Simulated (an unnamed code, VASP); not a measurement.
# One calculation of FeSi, two programs

```xyz
8
Lattice="4.4480 0.0000 0.0000 0.0000 4.4480 0.0000 0.0000 0.0000 4.4480" Properties=species:S:1:pos:R:3 pbc="T T T"
Fe    0.6049    0.6049    0.6049
Fe    1.6191    3.8431    2.8289
Fe    2.8289    1.6191    3.8431
Fe    3.8431    2.8289    1.6191
Si    3.7395    3.7395    3.7395
Si    2.9325    0.7085    1.5155
Si    1.5155    2.9325    0.7085
Si    0.7085    1.5155    2.9325
```

Alike in both runs: functional PBE; k mesh 8 × 8 × 8; occupations gaussian, width 0.01 eV; no spin polarisation.

The unnamed code relaxed the structure, and its values are those at the end. VASP's run is a single point on that final structure, the one shown.

```csv
,VASP,unnamed code
version,VASP 6.6.1,unnamed code
potentials or method,"VASP PAW PBE potentials, release 64 (Fe, Si)","scalar-relativistic, plane waves, PAW"
plane-wave cutoff (eV),520,420
valence electrons in the cell,48,80
```

|  | VASP | unnamed code | unnamed code less VASP |
| --- | --- | --- | --- |
| gap on the k mesh at the Fermi level (eV) | 0.16 | 0.17 | +0.007 |
| least direct gap on the mesh (eV) | 0.17 | 0.18 | +0.006 |
| pressure (GPa) | 0.2 | 0.0 | -0.19 |
| rms of the force components (eV/Å) | 0.015 | 0.000 | -0.0143 |

VASP's potentials hold 48 valence electrons a cell and the unnamed code's 80, so a difference there can come from the potentials and not from the codes.

How long it took:

|  | unnamed code | VASP |
| --- | --- | --- |
| wall time | 35 s | not given |
| run on | 2 threads | 1 core |
| processor | Intel Xeon at 2.5 GHz (Skylake/Cascade Lake) | Intel Xeon 8259CL |
| launch command | `dft run input.yaml --threads 2 --pin off --max-ram 5120MiB --backend cpu --events-out ev --progress --plain --runs-dir out` | `mpirun -np 1 vasp_std > vasp.out` |

Each run was timed once on a shared host, so it is rough. The unnamed code's time covers its whole relaxation, of 2 steps. The unnamed code was a development build.
